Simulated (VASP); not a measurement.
# CdTe in VASP: a series of runs

Runs on CdTe. Level: PBE. Tasks: single point.

Everything below comes from runs of VASP 6.6.1. Logs are shortened: lines on timing, memory, paths and dates and some standing lists are left out, and cuts for length are marked.

## (1) The cell of the first run

The typed cell holds 6 atoms: a = 4.664 Å, b = 4.664 Å, c = 10.585 Å, α = 90.00°, β = 90.00°, γ = 120.00°.

## (2) Single point, PBE (33.23 Å³/atom)

INCAR reads:

```
PREC = Accurate
ENCUT = 500
EDIFF = 1E-6
ISMEAR = 0
SIGMA = 0.1
LREAL = False
LASPH = True
NELM = 120
ALGO = Normal
ISIF = 2
LWAVE = False
LCHARG = False
GGA = PE
NBANDS = 36
GGA_COMPAT = False
```

KPOINTS reads:

```
regular mesh
0
Gamma
  12 12 4
```

POSCAR reads:

```
CdTe
1.0
    4.6636848203      0.0000000000      0.0000000000
   -2.3318424102      4.0388695296      0.0000000000
    0.0000000000      0.0000000000     10.5850054748
Cd Te
3 3
Direct
    0.0000000000      0.4999583766      0.6666666667
    0.5000416234      0.5000416234      0.0000000000
    0.4999583766      0.0000000000      0.3333333333
    0.0000000000      0.4999943862      0.1666666667
    0.5000056138      0.5000056138      0.5000000000
    0.4999943862      0.0000000000      0.8333333333
```

Potentials or basis: VASP PAW PBE potentials, release 64 (Cd, Te).

Command:

```sh
$ cat potpaw_PBE.64/Cd/POTCAR potpaw_PBE.64/Te/POTCAR > POTCAR
$ mpirun -np 1 vasp_std > vasp.out
```

OUTCAR:

```text
PREC = Accurate
   ENCUT = 500
   EDIFF = 1E-6
   ISMEAR = 0
   LREAL = False
   LASPH = True
   NELM = 120
   ISIF = 2
   GGA = PE

 ion  position               nearest neighbor table
   1  0.000  0.500  0.667-   6 2.92   5 2.92   6 2.92   5 2.92
   2  0.500  0.500  0.000-   4 2.92   6 2.92   4 2.92   6 2.92
   3  0.500  0.000  0.333-   4 2.92   5 2.92   4 2.92   5 2.92
   4  0.000  0.500  0.167-   3 2.92   2 2.92   3 2.92   2 2.92
   5  0.500  0.500  0.500-   1 2.92   3 2.92   1 2.92   3 2.92
   6  0.500  0.000  0.833-   1 2.92   2 2.92   1 2.92   2 2.92

  LATTYP: Found a hexagonal cell.
 ALAT       =     4.6636848203
 C/A-ratio  =     2.2696657005

  Lattice vectors:

 A1 = (   4.6636848203,   0.0000000000,   0.0000000000)
 A2 = (  -2.3318424102,   4.0388695296,   0.0000000000)
 A3 = (   0.0000000000,   0.0000000000,  10.5850054748)

Analysis of symmetry for initial positions (statically):
=====================================================================
 Subroutine PRICEL returns:
 Original cell was already a primitive cell.

 Routine SETGRP: Setting up the symmetry group for a
 hexagonal supercell.

 Subroutine GETGRP returns: Found  6 space group operations
 (whereof  2 operations were pure point group operations)
 out of a pool of 24 trial point group operations.

The static configuration has the point symmetry C_2 .
 The point group associated with its full space group is D_3 .

Analysis of symmetry for dynamics (positions and initial velocities):
=====================================================================
 Subroutine PRICEL returns:
 Original cell was already a primitive cell.

 Routine SETGRP: Setting up the symmetry group for a
 hexagonal supercell.

 Subroutine GETGRP returns: Found  6 space group operations
 (whereof  2 operations were pure point group operations)
 out of a pool of 24 trial point group operations.

The dynamic configuration has the point symmetry C_2 .
 The point group associated with its full space group is D_3 .

 Subroutine INISYM returns: Found  6 space group operations
 (whereof  2 operations are pure point group operations),
 and found     1 'primitive' translations

----------------------------------------------------------------------------------------

[... 95 lines left out ...]
   LNONCOLLINEAR =      F non collinear calculations
   LSORBIT =      F    spin-orbit coupling
   LASPH  =      T    aspherical Exc in radial PAW
   ENCUT  =  500.0 eV  36.75 Ry    6.06 a.u.   8.50  8.50 19.30*2*pi/ulx,y,z
   NELM   =    120;   NELMIN=  2; NELMDL= -5     # of ELM steps
   EDIFF  = 0.1E-05   stopping-criterion for ELM
   LREAL  =      F    real-space projection
   EDIFFG = 0.1E-04   stopping-criterion for IOM
   NSW    =      0    number of steps for IOM
   IBRION =     -1    ionic relax: 0-MD 1-quasi-New 2-CG
   NFREE  =      0    steps in history (QN), initial steepest desc. (CG)
   ISIF   =      2    stress and relaxation
   ISYM   =      2    0-nonsym 1-usesym 2-fastsym
   POTIM  = 0.5000    time-step for ionic-motion
   TEBEG  =    0.0;   TEEND  =   0.0 temperature during run
   PSTRESS=    0.0 pullay stress
   NELECT =      54.0000    total number of electrons
   NUPDOWN=      -1.0000    fix difference up-down
   EMIN   =  10.00;   EMAX   =-10.00  energy-range for DOS
   EFERMI =   0.00;   METHOD = LEGACY
   ISMEAR =     0;   SIGMA  =   0.10  broadening in eV -4-tet -1-fermi 0-gaus
   EFERMI_NEDOS =   21; number of points for ismear=-14 and -15
   IALGO  =     38    algorithm
   IMIX   =      4    mixing-type and parameters
     AMIX     =   0.40;   BMIX     =  1.00
     AMIX_MAG =   1.60;   BMIX_MAG =  1.00
  volume/ion in A,a.u.               =      33.23       224.25
  Fermi-wavevector in a.u.,A,eV,Ry     =   1.059203  2.001604 15.264539  1.121912
  Thomas-Fermi vector in A             =   2.194540
   LORBIT       =      0    0 simple, 1 ext, 2 COOP (PROOUT), +10 PAW based schemes
   GGA     = PE    functional components
   LHFCALC =     F    Hartree Fock is set to
   AEXX    =    0.0000 exact exchange contribution
   IVDW    =     0    specifies the selected vdW correction
   LEPSILON=     F    determine dielectric tensor
   LRPA    =     F    only Hartree local field effects (RPA)
 non-spin polarized calculation
 Gauss-broadening in eV      SIGMA  =   0.10
  energy-cutoff  :      500.00
  volume of cell :      199.38
 maximum number of plane-waves:      5126
 NGX is ok and might be reduce to    36

 number of electron      54.0000007 magnetization

 Free energy of the ion-electron system (eV)
  ---------------------------------------------------
  ext. energy  EPLUGINS =         0.00000000
  ---------------------------------------------------
  free energy    TOTEN  =       -13.77918260 eV

  energy without entropy =      -13.77869846  energy(sigma->0) =      -13.77894053

 E-fermi :   2.6797     XC(G=0):  -8.8853

 val. band max:        2.5984359559   @ k =   0.0000   0.0000   0.5000
 cond. band min:       3.2088822408   @ k =   0.0833  -0.0000   0.0000
 fundamental gap:      0.6104462849
 Fermi energy:         2.6796793846

 k-point     1 :       0.0000    0.0000    0.0000
  band No.  band energies     occupation
      1      -8.5260      2.00000
      2      -7.9700      2.00000
      3      -7.9700      2.00000
      4      -5.7459      2.00000
      5      -5.7459      2.00000
      6      -5.6215      2.00000
[... 925 lines left out ...]
     35       8.0450      0.00000
     36       8.4581      0.00000

 [... further k-points ...]
[... 5 lines left out ...]
  --------------------------------------------------------------------------------------
  -------------------------------------------------------------------------------------
  Total       -1.1719417     -1.1719417     -1.3187968      0.0000000     -0.0000000      0.0000000
  in kB       -9.4175190     -9.4175190    -10.5976205      0.0000000     -0.0000000      0.0000000
  external PRESSURE =      -9.8108861 kB  Pullay stress =       0.0000000 kB

 VOLUME and BASIS-vectors are now :
 -----------------------------------------------------------------------------
  energy-cutoff  :      500.00
  volume of cell :      199.38
      direct lattice vectors                 reciprocal lattice vectors
     4.663684820  0.000000000  0.000000000     0.214422723  0.123797017  0.000000000
    -2.331842410  4.038869530  0.000000000     0.000000000  0.247594034  0.000000000
     0.000000000  0.000000000 10.585005475     0.000000000  0.000000000  0.094473262

 POSITION                                       TOTAL-FORCE (eV/Angst)
 -----------------------------------------------------------------------------------
     -1.16582      2.01927      7.05667        -0.000040      0.000069      0.000000
      1.16602      2.01960      0.00000        -0.000040     -0.000069      0.000000
      2.33165      0.00000      3.52834         0.000079      0.000000     -0.000000
     -1.16591      2.01941      1.76417         0.000057     -0.000098      0.000000
      1.16593      2.01946      5.29250         0.000057      0.000098      0.000000
      2.33182      0.00000      8.82084        -0.000113      0.000000      0.000000
 -----------------------------------------------------------------------------------
    total drift:                                0.000000      0.000000      0.000000

  FREE ENERGIE OF THE ION-ELECTRON SYSTEM (eV)
  ---------------------------------------------------
  free  energy   TOTEN  =       -13.7791826029 eV

  energy  without entropy=      -13.7786984573  energy(sigma->0) =      -13.77894053
```

stdout:

```text
POSCAR found type information on POSCAR CdTe
 POSCAR found :  2 types and       6 ions
 scaLAPACK will be used
 LDA part: xc-table for (Slater+PW92), standard interpolation
 POSCAR, INCAR and KPOINTS ok, starting setup
 FFT: planning ... GRIDC
 FFT: planning ... GRID_SOFT
 FFT: planning ... GRID
 WAVECAR not read
 entering main loop
```

Run time: 15 min. Hardware: 1 thread of Oxide Virtual Turin-like, shared host; peak memory 0.53 GiB.

Results:

| Item | Value |
| --- | --- |
| Free energy | -13.7792 eV |
| Pressure | -1.0 GPa |
| Band gap on the k mesh | zero (bands 27 and 28 overlap by 0.03 eV) |

Caveat: semilocal functionals underestimate gaps, and a narrow one can read as zero; spin-orbit coupling is left out, which moves the levels of the heavy elements.

## (3) Single point, PBE (34.20 Å³/atom)

This run uses another cell than the first one, of 34.20 Å³/atom.

INCAR reads:

```
ALGO = Normal ; EDIFF = 1E-6
ENCUT = 500 ; GGA = PE
GGA_COMPAT = False ; ISIF = 2
ISMEAR = 0 ; LASPH = True
LCHARG = True ; LELF = True
LREAL = False ; LVHAR = True
LWAVE = False ; NBANDS = 36
NELM = 120 ; PREC = Accurate
SIGMA = 0.1
```

KPOINTS reads:

```
k-points
0
Gamma
  12 12 4
```

POSCAR reads:

```
CdTe
1.0
    4.7198344248      0.0000000000      0.0000000000
   -2.3599172124      4.0874965135      0.0000000000
    0.0000000000      0.0000000000     10.6356634253
Cd Te
3 3
Direct
    0.0000000000      0.4999626783      0.6666666667
    0.5000373217      0.5000373217      0.0000000000
    0.4999626783      0.0000000000      0.3333333333
    0.0000000000      0.4999884513      0.1666666667
    0.5000115487      0.5000115487      0.5000000000
    0.4999884513      0.0000000000      0.8333333333
```

Potentials or basis: VASP PAW PBE potentials, release 64 (Cd, Te).

Command:

```sh
$ cat potpaw_PBE.64/Cd/POTCAR potpaw_PBE.64/Te/POTCAR > POTCAR
$ mpirun -np 1 vasp_std > vasp.out
```

It took 13 min on 1 thread of Oxide Virtual Turin-like, shared host; peak memory 0.53 GiB.

Results (log left out):

| Property | Result |
| --- | --- |
| Free energy | -13.7276 eV |
| Pressure | -1.9 GPa |
| Band gap on the k mesh | zero (filled and empty bands overlap) |

Levels at points of the mesh, in eV from the Fermi level:
| k point | band 24 | band 25 | band 26 | band 27 | band 28 | band 29 | band 30 | band 31 |
| --- | --- | --- | --- | --- | --- | --- | --- | --- |
| (0.00, 0.00, 0.00) | -0.58 | -0.58 | -0.42 | -0.25 | -0.10 | 2.28 | 2.28 | 3.81 |
| (0.50, 0.00, 0.00) | -1.46 | -1.26 | -1.05 | -0.98 | 1.60 | 1.61 | 2.19 | 3.01 |
| (0.00, 0.00, 0.50) | -0.60 | -0.49 | -0.49 | -0.12 | 1.45 | 1.45 | 2.52 | 3.17 |
| (0.50, 0.00, 0.50) | -1.45 | -1.39 | -1.15 | -0.91 | 1.10 | 2.13 | 2.62 | 3.04 |

Caveat: semilocal functionals underestimate gaps, and a narrow one can read as zero; spin-orbit coupling is left out, which moves the levels of the heavy elements.

The gap in the log of VASP goes by the Fermi energy; the results here count the filled bands.